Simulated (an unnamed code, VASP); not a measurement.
# Two plane-wave programs on CsH

File POSCAR:

```
CsH
1.0
    0.0000000000      3.1892664561      3.1892664561
    3.1892664561      0.0000000000      3.1892664561
    3.1892664561      3.1892664561      0.0000000000
Cs H
1 1
Direct
    0.0000000000      0.0000000000      0.0000000000
    0.5000000000      0.5000000000      0.5000000000
```

The input INCAR.step1:

```
  ALGO = Normal
  EDIFF = 1E-5
  ENCUT = 520
  GGA = PE
  ISIF = 2
  ISMEAR = 0
  LASPH = True
  LCHARG = False
  LREAL = False
  LWAVE = True
  NBANDS = 12
  NELM = 60
  PREC = Accurate
  SIGMA = 0.01
```

The input INCAR.step2:

```
  ALGO = Normal
  EDIFF = 1E-6
  ENCUT = 520
  GGA = PE
  HFSCREEN = 0.2079
  ISIF = 2
  ISMEAR = 0
  ISTART = 1
  LASPH = True
  LCHARG = False
  LHFCALC = True
  LREAL = False
  LWAVE = False
  NBANDS = 12
  NELM = 60
  PREC = Accurate
  PRECFOCK = Normal
  SIGMA = 0.01
```

File KPOINTS:

```
k-points
0
Gamma
  4 4 4
```

Input for the unnamed code:

```yaml
crystal:
  lattice:
    - [0.0, 3.1892664561, 3.1892664561]
    - [3.1892664561, 0.0, 3.1892664561]
    - [3.1892664561, 3.1892664561, 0.0]
  atoms:
    - { symbol: Cs, position: [0.0, 0.0, 0.0] }
    - { symbol: H, position: [0.5, 0.5, 0.5] }
kpoints:
  mp_grid: { grid: [4, 4, 4] }
hamiltonian:
  xc: hse06
scf:
  occupations: { method: fixed }
  n_extra_bands: 4
output:
  forces: true
  stress: true
  eigenvalues: true
```

Alike in both runs: task single point; functional HSE06; k mesh 4 × 4 × 4; no spin polarisation.

|  | VASP | unnamed code |
| --- | --- | --- |
| version | VASP 6.6.1 | unnamed code |
| potentials or method | VASP PAW PBE potentials, release 64 (Cs_sv, H) | plane waves, PAW |
| plane-wave cutoff (eV) | 520 | 420 |
| occupations | gaussian, width 0.01 eV | fixed |
| valence electrons in the cell | 10 | 10 |

The unnamed code gave:

| Quantity | Value |
| --- | --- |
| gap on the k mesh at the Fermi level (eV) | 3.26 |
| pressure (GPa) | 0.1 |

Problem. Which values does VASP return?

Solution. gap on the k mesh at the Fermi level (eV): 3.25; pressure (GPa): 0.1.

The unnamed code's warnings: stress exchange threshold loose, stress scf threshold loose.

The k mesh is coarse, so the values compare programs but aren't converged. Neither program's run includes spin-orbit coupling.

How long it took:

|  | unnamed code | VASP |
| --- | --- | --- |
| wall time | 5.6 s | not given |
| run on | 4 threads | 1 core |
| processor | not recorded | Intel Xeon 8259CL |
| launch command | `dft run input.yaml --threads 4 --pin off --max-ram 3686MiB --backend cpu --events-out ev --progress --plain --runs-dir out` | `mpirun -np 1 vasp_std > vasp.out` |

Each run was timed once on a shared host, so it is rough. A run may also have computed things that aren't shown. The unnamed code was a development build. These times show the scale of the cost.
